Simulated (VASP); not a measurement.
# Na5Sb (P6/mmm) in VASP: single point with PBE

Aim: the single point of Na5Sb with PBE.

Everything below comes from runs of VASP 6.6.1. Logs are shortened: lines on timing, memory, paths and dates and some standing lists are left out, and cuts for length are marked.

## (1) The cell of the first run

Symmetry: P6/mmm, No. 191, hexagonal system. Conventional cell: a = 5.420 Å, b = 5.420 Å, c = 6.897 Å, α = 90.00°, β = 90.00°, γ = 120.00°. Na (site symmetry 3m) has 8 Na at 3.13 to 3.75 Å and 3 Sb at 3.50 Å within 4.1 Å. Within 4.5 Å of Na (site symmetry 6/mmm) lie 2 Sb at 3.45 Å and 12 Na at 3.65 Å. Within 4.5 Å of Sb (site symmetry 6/mmm) lie 14 Na at 3.45 to 3.50 Å.

## (2) Single point, PBE

File POSCAR:

```
Na5Sb
1.0
    5.4196196706      0.0000000000      0.0000000000
   -2.7098098353      4.6935283135      0.0000000000
    0.0000000000      0.0000000000      6.8974816779
Na Sb
5 1
Direct
    0.3333333333      0.6666666667      0.7720241385
    0.6666666667      0.3333333333      0.7720241385
    0.6666666667      0.3333333333      0.2279758615
    0.3333333333      0.6666666667      0.2279758615
    0.0000000000      0.0000000000      0.5000000000
    0.0000000000      0.0000000000      0.0000000000
```

File INCAR.step1:

```
PREC     = Accurate       # precision mode
ENCUT    = 520            # plane-wave cutoff, eV
EDIFF    = 1E-7           # SCF threshold, eV
ISMEAR   = 0              # smearing method
SIGMA    = 0.1            # smearing width, eV
LREAL    = False          # projectors in reciprocal space
LASPH    = True           # aspherical terms in the spheres
NELM     = 80             # most SCF steps
ALGO     = Fast           # electronic algorithm
ISIF     = 2              # what is computed and relaxed
LWAVE    = False          # write WAVECAR
LCHARG   = True           # write CHGCAR
GGA      = PE             # functional
NBANDS   = 29             # bands
```

File KPOINTS.step1:

```
regular mesh
0
Gamma
  12 12 6
```

File INCAR.step2:

```
PREC     = Accurate       # precision mode
ENCUT    = 520            # plane-wave cutoff, eV
EDIFF    = 1E-7           # SCF threshold, eV
ISMEAR   = -5             # smearing method
SIGMA    = 0.1            # smearing width, eV
LREAL    = False          # projectors in reciprocal space
LASPH    = True           # aspherical terms in the spheres
NELM     = 80             # most SCF steps
ALGO     = Fast           # electronic algorithm
ISIF     = 2              # what is computed and relaxed
LWAVE    = False          # write WAVECAR
LCHARG   = False          # write CHGCAR
GGA      = PE             # functional
LORBIT   = 11             # projections on sites
NEDOS    = 1001           # points of the DOS
ICHARG   = 11             # starting density
```

File KPOINTS.step2:

```
regular mesh
0
Gamma
  18 18 9
```

Potentials or basis: VASP PAW PBE potentials, release 64 (Na_pv, Sb).

Started as:

```console
$ cat potpaw_PBE.64/Na_pv/POTCAR potpaw_PBE.64/Sb/POTCAR > POTCAR
$ cp INCAR.step1 INCAR
$ cp KPOINTS.step1 KPOINTS
$ mpirun -np 1 vasp_std > vasp.out
$ cp INCAR.step2 INCAR
$ cp KPOINTS.step2 KPOINTS
$ mpirun -np 1 vasp_std > vasp.out
```

OUTCAR:

```text
PREC = Accurate
   ENCUT = 520
   EDIFF = 1E-7
   ISMEAR = -5
   LREAL = False
   LASPH = True
   NELM = 80
   ISIF = 2
   GGA = PE
   LORBIT = 11
   ICHARG = 11

 ion  position               nearest neighbor table
   1  0.333  0.667  0.772-
   2  0.667  0.333  0.772-
   3  0.667  0.333  0.228-
   4  0.333  0.667  0.228-
   5  0.000  0.000  0.500-
   6  0.000  0.000  0.000-

  LATTYP: Found a hexagonal cell.
 ALAT       =     5.4196196706
 C/A-ratio  =     1.2726874019

  Lattice vectors:

 A1 = (   5.4196196706,   0.0000000000,   0.0000000000)
 A2 = (  -2.7098098353,   4.6935283135,   0.0000000000)
 A3 = (   0.0000000000,   0.0000000000,   6.8974816779)

Analysis of symmetry for initial positions (statically):
=====================================================================
 Subroutine PRICEL returns:
 Original cell was already a primitive cell.

 Routine SETGRP: Setting up the symmetry group for a
 hexagonal supercell.

 Subroutine GETGRP returns: Found 24 space group operations
 (whereof 24 operations were pure point group operations)
 out of a pool of 24 trial point group operations.

The static configuration has the point symmetry D_6h.

Analysis of symmetry for dynamics (positions and initial velocities):
=====================================================================
 Subroutine PRICEL returns:
 Original cell was already a primitive cell.

 Routine SETGRP: Setting up the symmetry group for a
 hexagonal supercell.

 Subroutine GETGRP returns: Found 24 space group operations
 (whereof 24 operations were pure point group operations)
 out of a pool of 24 trial point group operations.

The dynamic configuration has the point symmetry D_6h.

 Subroutine INISYM returns: Found 24 space group operations
 (whereof 24 operations are pure point group operations),
 and found     1 'primitive' translations

----------------------------------------------------------------------------------------

                                     Primitive cell

  volume of cell :     175.4522

  direct lattice vectors                    reciprocal lattice vectors
     5.419619671  0.000000000  0.000000000     0.184514793  0.106529665  0.000000000
    -2.709809835  4.693528313  0.000000000     0.000000000  0.213059330  0.000000000
     0.000000000  0.000000000  6.897481678     0.000000000  0.000000000  0.144980450

  length of vectors
     5.419619671  5.419619671  6.897481678     0.213059330  0.213059330  0.144980450

  position of ions in fractional coordinates (direct lattice)
     0.333333333  0.666666667  0.772024139
     0.666666667  0.333333333  0.772024139
     0.666666667  0.333333333  0.227975861
     0.333333333  0.666666667  0.227975861
     0.000000000  0.000000000  0.500000000
     0.000000000  0.000000000  0.000000000

  ion indices of the primitive-cell ions
   primitive index   ion index
                 1           1
                 2           2
                 3           3
                 4           4
                 5           5
                 6           6

----------------------------------------------------------------------------------------

 KPOINTS: regular mesh

Automatic generation of k-mesh.
 Grid dimensions read from file:
 generate k-points for:   18   18    9

 Generating k-lattice:

  Cartesian coordinates                     Fractional coordinates (reciprocal lattice)
     0.010250822  0.005918315  0.000000000     0.055555556 -0.000000000  0.000000000
     0.000000000  0.011836629  0.000000000     0.000000000  0.055555556  0.000000000
     0.000000000  0.000000000  0.016108939     0.000000000  0.000000000  0.111111111

  Length of vectors
     0.011836629  0.011836629  0.016108939

  Shift w.r.t. Gamma in fractional coordinates (k-lattice)
     0.000000000  0.000000000  0.000000000

 TETIRR: Found   2805 inequivalent tetrahedra from    17496

 Subroutine IBZKPT returns following result:
 ===========================================

 Found    185 irreducible k-points:

 Following reciprocal coordinates:
            Coordinates               Weight
  0.000000  0.000000  0.000000      1.000000
  0.055556 -0.000000  0.000000      6.000000
  0.111111 -0.000000  0.000000      6.000000
  0.166667  0.000000  0.000000      6.000000
  0.222222  0.000000  0.000000      6.000000
  0.277778  0.000000  0.000000      6.000000
[... 16 lines left out ...]
  0.333333  0.111111  0.000000     12.000000
  0.388889  0.111111  0.000000     12.000000
 [... further k-points ...]
   k-points           NKPTS =    185   k-points in BZ     NKDIM =    185   number of bands    NBANDS=     24
   number of dos      NEDOS =   1001   number of ions     NIONS =      6
   total plane-waves  NPLWV =  86400
   dimension x,y,z NGX =    40 NGY =   40 NGZ =   54
   dimension x,y,z NGXF=    80 NGYF=   80 NGZF=  108
   ions per type =               5   1
   NGX,Y,Z   is equivalent  to a cutoff of  12.27, 12.27, 13.02 a.u.
   NGXF,Y,Z  is equivalent  to a cutoff of  24.54, 24.54, 26.03 a.u.
 SYSTEM =  unknown system
   PREC   = accura    normal or accurate (medium, high low for compatibility)
   ISTART =      0    job   : 0-new  1-cont  2-samecut
   ICHARG =     11    charge: 1-file 2-atom 10-const
   ISPIN  =      1    spin polarized calculation?
   LNONCOLLINEAR =      F non collinear calculations
   LSORBIT =      F    spin-orbit coupling
   LASPH  =      T    aspherical Exc in radial PAW
   ENCUT  =  520.0 eV  38.22 Ry    6.18 a.u.  10.08 10.08 12.82*2*pi/ulx,y,z
   NELM   =     80;   NELMIN=  2; NELMDL=  0     # of ELM steps
   EDIFF  = 0.1E-06   stopping-criterion for ELM
   LREAL  =      F    real-space projection
   EDIFFG = 0.1E-05   stopping-criterion for IOM
   NSW    =      0    number of steps for IOM
   IBRION =     -1    ionic relax: 0-MD 1-quasi-New 2-CG
   NFREE  =      0    steps in history (QN), initial steepest desc. (CG)
   ISIF   =      2    stress and relaxation
   ISYM   =      2    0-nonsym 1-usesym 2-fastsym
   POTIM  = 0.5000    time-step for ionic-motion
   TEBEG  =    0.0;   TEEND  =   0.0 temperature during run
   PSTRESS=    0.0 pullay stress
   NELECT =      40.0000    total number of electrons
   NUPDOWN=      -1.0000    fix difference up-down
   EMIN   =  10.00;   EMAX   =-10.00  energy-range for DOS
   EFERMI =   0.00;   METHOD = LEGACY
   ISMEAR =    -5;   SIGMA  =   0.10  broadening in eV -4-tet -1-fermi 0-gaus
   EFERMI_NEDOS =   21; number of points for ismear=-14 and -15
   IALGO  =     68    algorithm
   IMIX   =      4    mixing-type and parameters
     AMIX     =   0.40;   BMIX     =  1.00
     AMIX_MAG =   1.60;   BMIX_MAG =  1.00
  volume/ion in A,a.u.               =      29.24       197.33
  Fermi-wavevector in a.u.,A,eV,Ry     =   1.000096  1.889908 13.608451  1.000193
  Thomas-Fermi vector in A             =   2.132430
   LORBIT       =     11    0 simple, 1 ext, 2 COOP (PROOUT), +10 PAW based schemes
   GGA     = PE    functional components
   LHFCALC =     F    Hartree Fock is set to
   AEXX    =    0.0000 exact exchange contribution
   IVDW    =     0    specifies the selected vdW correction
   LEPSILON=     F    determine dielectric tensor
   LRPA    =     F    only Hartree local field effects (RPA)
 non-spin polarized calculation
 RMM-DIIS sequential band-by-band and
 Fermi weights with tetrahedron method with Bloechl corrections
  energy-cutoff  :      520.00
  volume of cell :      175.45
 maximum number of plane-waves:      4749

 number of electron      40.0000020 magnetization

 Free energy of the ion-electron system (eV)
  ---------------------------------------------------
  ext. energy  EPLUGINS =         0.00000000
  ---------------------------------------------------
  free energy    TOTEN  =       -11.99910027 eV

  energy without entropy =      -11.99910027  energy(sigma->0) =      -11.99910027

 E-fermi :   2.0001     XC(G=0):  -7.5567

 val. band max:        2.0440030242   @ k =   0.3889   0.2222   0.1111
 cond. band min:       1.9642572229   @ k =   0.3333   0.3333   0.2222
 fundamental gap:     -0.0797458013
 Fermi energy:         2.0000617174

 k-point     1 :       0.0000    0.0000    0.0000
  band No.  band energies     occupation
      1     -23.0131      2.00000
      2     -23.0131      2.00000
      3     -23.0094      2.00000
      4     -23.0055      2.00000
      5     -23.0055      2.00000
      6     -22.9887      2.00000
[... 16 lines left out ...]
     23       4.4418      0.00000
     24       5.5944      0.00000

 k-point     2 :       0.0556   -0.0000    0.0000
  band No.  band energies     occupation
      1     -23.0133      2.00000
      2     -23.0127      2.00000
      3     -23.0093      2.00000
      4     -23.0057      2.00000
      5     -23.0051      2.00000
      6     -22.9888      2.00000
[... 16 lines left out ...]
     23       4.4829      0.00000
     24       5.4669      0.00000

 k-point     3 :       0.1111   -0.0000    0.0000
  band No.  band energies     occupation
      1     -23.0140      2.00000
      2     -23.0117      2.00000
      3     -23.0089      2.00000
      4     -23.0062      2.00000
      5     -23.0041      2.00000
      6     -22.9892      2.00000
[... 16 lines left out ...]
     23       4.5939      0.00000
     24       5.1695      0.00000
[... 514 lines left out ...]
 k-point    23 :       0.3333    0.1111    0.0000
  band No.  band energies     occupation
      1     -23.0201      2.00000
      2     -23.0117      2.00000
      3     -23.0038      2.00000
      4     -22.9979      2.00000
      5     -22.9945      2.00000
      6     -22.9903      2.00000
[... 16 lines left out ...]
     23       3.7572      0.00000
     24       4.3026      0.00000

 k-point    24 :       0.3889    0.1111    0.0000
  band No.  band energies     occupation
      1     -23.0206      2.00000
      2     -23.0122      2.00000
      3     -23.0028      2.00000
      4     -22.9962      2.00000
      5     -22.9950      2.00000
      6     -22.9882      2.00000
[... 16 lines left out ...]
     23       3.6509      0.00000
     24       4.2688      0.00000

 [... further k-points ...]

------------------------ aborting loop because EDIFF is reached ----------------------------------------

  FORCE on cell =-STRESS in cart. coord.  units (eV):
  Direction    XX          YY          ZZ          XY          YZ          ZX
  --------------------------------------------------------------------------------------
  -------------------------------------------------------------------------------------
  Total        0.0016076      0.0016076      0.0085380      0.0000000      0.0000000      0.0000000
  in kB        0.0146805      0.0146805      0.0779667      0.0000000      0.0000000      0.0000000
  external PRESSURE =       0.0357759 kB  Pullay stress =       0.0000000 kB

 VOLUME and BASIS-vectors are now :
 -----------------------------------------------------------------------------
  energy-cutoff  :      520.00
  volume of cell :      175.45
      direct lattice vectors                 reciprocal lattice vectors
     5.419619671  0.000000000  0.000000000     0.184514793  0.106529665  0.000000000
    -2.709809835  4.693528313  0.000000000     0.000000000  0.213059330  0.000000000
     0.000000000  0.000000000  6.897481678     0.000000000  0.000000000  0.144980450

 POSITION                                       TOTAL-FORCE (eV/Angst)
 -----------------------------------------------------------------------------------
     -0.00000      3.12902      5.32502        -0.000000     -0.000000      0.001115
      2.70981      1.56451      5.32502         0.000000      0.000000      0.001115
      2.70981      1.56451      1.57246         0.000000      0.000000     -0.001115
     -0.00000      3.12902      1.57246        -0.000000     -0.000000     -0.001115
      0.00000      0.00000      3.44874        -0.000000      0.000000      0.000000
      0.00000      0.00000      0.00000        -0.000000      0.000000      0.000000
 -----------------------------------------------------------------------------------
    total drift:                                0.000000     -0.000000     -0.000000

  FREE ENERGIE OF THE ION-ELECTRON SYSTEM (eV)
  ---------------------------------------------------
  free  energy   TOTEN  =       -11.9991002685 eV

  energy  without entropy=      -11.9991002685  energy(sigma->0) =      -11.99910027

 total charge

# of ion       s       p       d       tot
------------------------------------------
    1        0.086   5.976   0.000   6.062
    2        0.086   5.976   0.000   6.062
    3        0.086   5.976   0.000   6.062
    4        0.086   5.976   0.000   6.062
    5        0.083   5.975   0.000   6.058
    6        1.141   1.273   0.004   2.418
--------------------------------------------------
tot          1.568  31.151   0.004  32.724
```

Wall time 6.8 min (1 thread of Intel Xeon 6975P-C (Granite Rapids), shared host); peak memory 0.71 GiB.

What came out:

- Valence electrons inside the program's atomic spheres: Na 6.06; Sb 2.42

Levels at points of the mesh, in eV from the Fermi level:
| k point | band 18 | band 19 | band 20 | band 21 | band 22 | band 23 |
| --- | --- | --- | --- | --- | --- | --- |
| (0.00, 0.00, 0.00) | -2.21 | -0.92 | -0.92 | 1.00 | 2.44 | 2.44 |
| (0.50, 0.00, 0.00) | -1.59 | -1.41 | -0.54 | 0.05 | 1.33 | 1.42 |

Caveat: spin-orbit coupling is left out, which moves the levels of the heavy elements.
